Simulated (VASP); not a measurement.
A run of VASP 6.6.1:

Contents of INCAR:

```
SYSTEM = VO3
PREC = Accurate
ENCUT = 520
EDIFF = 1E-6
ISMEAR = 0
SIGMA = 0.1
LREAL = .FALSE.
LASPH = .TRUE.
NELM = 150
ALGO = Normal
ISIF = 2
LWAVE = .FALSE.
LCHARG = .FALSE.
ISPIN = 2
MAGMOM = 2 0 0 0
LORBIT = 11
LMAXMIX = 4
GGA = PE
NBANDS = 28
```

KPOINTS

```
Automatic mesh
0
G
  8 8 8
  0 0 0
```

Contents of POSCAR:

```
VO3
1.0
   -1.5866615239      1.5866615239      3.5442309366
    1.5866615239     -1.5866615239      3.5442309366
    1.5866615239      1.5866615239     -3.5442309366
V O
1 3
Direct
    0.0000000000      0.0000000000      0.0000000000
    0.5000000000      0.5000000000      0.0000000000
    0.2500000000      0.7500000000      0.5000000000
    0.7500000000      0.2500000000      0.5000000000
```

Potentials or basis: VASP PAW PBE potentials, release 64 (V_sv, O).

Run with:

```sh
$ cat potpaw_PBE.64/V_sv/POTCAR potpaw_PBE.64/O/POTCAR > POTCAR
$ mpirun -np 1 vasp_std > vasp.out
```

Hardware: 1 thread of AMD EPYC 7R13 Processor (Zen 3) (shared host).

Question: Estimate the wall time of this run.

Answer: It took 4.5 min on 1 thread of AMD EPYC 7R13 Processor (Zen 3), with other jobs on the host, peak memory 0.23 GiB. Counts: scf iterations 26, k points 59.
